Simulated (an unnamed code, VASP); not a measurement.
## Two plane-wave programs on Be

File INCAR:

```
PREC = Accurate ; ENCUT = 520
EDIFF = 1E-7 ; ISMEAR = 0
SIGMA = 0.1 ; LREAL = F
LASPH = T ; NELM = 60
ALGO = Fast ; ISIF = 2
LWAVE = F ; LCHARG = F
GGA = PE ; NBANDS = 12
```

Contents of KPOINTS:

```
Automatic mesh
0
Gamma
  10 10 16
```

Contents of POSCAR:

```
Be
1.0
    3.7468140000      0.0000000000      0.0000000000
    0.0000000000      3.7468140000      0.0000000000
    0.0000000000      0.0000000000      2.2812800000
Be
4
Direct
    0.2974080000      0.3214284077      0.0000000000
    0.7025920000      0.7025920000      0.0000000000
    0.2025920000      0.7974080000      0.5000000000
    0.7974080000      0.2025920000      0.5000000000
```

Input for the unnamed code:

```yaml
crystal:
  lattice:
    - [3.746814, 0.0, 0.0]
    - [0.0, 3.746814, 0.0]
    - [0.0, 0.0, 2.28128]
  atoms:
    - { symbol: Be, position: [0.297408, 0.3214284077, 0.0] }
    - { symbol: Be, position: [0.702592, 0.702592, 0.0] }
    - { symbol: Be, position: [0.202592, 0.797408, 0.5] }
    - { symbol: Be, position: [0.797408, 0.202592, 0.5] }
basis:
  ecutwfc: 420
kpoints:
  mp_grid: { grid: [10, 10, 16] }
hamiltonian:
  xc: pbe
scf:
  occupations: { method: gaussian, width: 0.1 }
output:
  forces: true
  stress: true
  eigenvalues: true
```

Change from the starting cell: one atom moved.

Alike in both runs: task single point; functional PBE; k mesh 10 × 10 × 16; occupations gaussian, width 0.1 eV; no spin polarisation.

```csv
,VASP,unnamed code
version,VASP 6.6.1,unnamed code
potentials or method,"VASP PAW PBE potentials, release 64 (Be)","scalar-relativistic, plane waves, PAW"
plane-wave cutoff (eV),520,420
valence electrons in the cell,8,8
```

VASP gave:

* gap on the k mesh at the Fermi level (eV): none
* pressure (GPa): 0.6
* traceless stress, the component that is largest in VASP (GPa): 2.53
* rms of the force components (eV/Å): 0.258

**Question.** What did the unnamed code give for the same quantities?

**Answer.** gap on the k mesh at the Fermi level (eV): none; pressure (GPa): 0.5; traceless stress, the component that is largest in VASP (GPa): 2.52; rms of the force components (eV/Å): 0.256.

Atom by atom the forces differ by 0.003 eV/Å (rms over components). A gap of «none» marks a metal or a gap that the smearing closes. The functional is the same, so the differences come from potentials, cutoffs and numerics.

Cost of the runs:

|  | unnamed code | VASP |
| --- | --- | --- |
| wall time | 27 s | not given |
| run on | 1 thread | 1 core |
| processor | not recorded | Intel Xeon Platinum 8259CL (Skylake/Cascade Lake) |
| launch command | `dft run input.yaml --threads 1 --pin off --max-ram 1331MiB --backend cpu --events-out ev --progress --plain --runs-dir out` | `mpirun -np 1 vasp_std > vasp.out` |

Each time is that of a single run on a shared host, so it is rough. A time includes anything else that the run computed. The unnamed code was a development build. These times show the scale of the cost.
